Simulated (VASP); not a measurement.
A run of VASP 6.6.1 is set up as follows.

Contents of POSCAR:

```
K2In2Ag3
1.0
    6.8619874106      0.0000000000      0.0000000000
   -3.4309937053      5.9426554181      0.0000000000
    0.0000000000      0.0000000000      6.2720192304
K In Ag
2 2 3
Direct
    0.3333333333      0.6666666667      0.5000000000
    0.0000000000      0.0000000000      0.0000000000
    0.6666666667      0.3333333333      0.2589572581
    0.6666666667      0.3333333333      0.7410427419
    0.4684166011      0.5315833989      0.0000000000
    0.4684166011      0.9368332022      0.0000000000
    0.0631667978      0.5315833989      0.0000000000
```

The input INCAR.step1:

```
ALGO = Normal
EDIFF = 1E-4
ENCUT = 520
GGA = PE
ISMEAR = 0
LASPH = True
LCHARG = False
LREAL = False
LWAVE = True
NBANDS = 48
NELM = 60
PREC = Accurate
SIGMA = 0.1
```

The input INCAR.step2:

```
ALGO = Normal
EDIFF = 1E-6
ENCUT = 520
ISIF = 2
ISMEAR = 0
ISTART = 1
LASPH = True
LCHARG = True
LELF = True
LMIXTAU = True
LREAL = False
LVHAR = True
LWAVE = False
METAGGA = R2SCAN
NBANDS = 48
NELM = 60
PREC = Accurate
SIGMA = 0.1
```

File KPOINTS:

```
k-points
0
Gamma
  6 6 6
```

Potentials or basis: VASP PAW PBE potentials, release 64 (K_sv, In_d, Ag).

The run is started by

```sh
$ cat potpaw_PBE.64/K_sv/POTCAR potpaw_PBE.64/In_d/POTCAR potpaw_PBE.64/Ag/POTCAR > POTCAR
$ cp INCAR.step1 INCAR
$ mpirun -np 1 vasp_std > vasp.out
$ cp INCAR.step2 INCAR
$ mpirun -np 1 vasp_std > vasp.out
```

**Question.** Estimate the pressure.

**Answer.** -1.1 GPa.

**Question.** What does it give for the largest force?

**Answer.** 0.122 eV/Å.

Stress tensor (GPa, compression positive):
```
-1.16  0.00  0.00
 0.00 -1.16  0.00
 0.00  0.00 -1.05
```

Caveat: the PAW data sets were made with another functional, which shifts forces and pressure a little.

Time and hardware: the r2SCAN single point behind this (7 atoms in its input) took 62 min of wall time on one MPI rank of Intel Xeon 8259CL. The host was shared, so the time is rough.
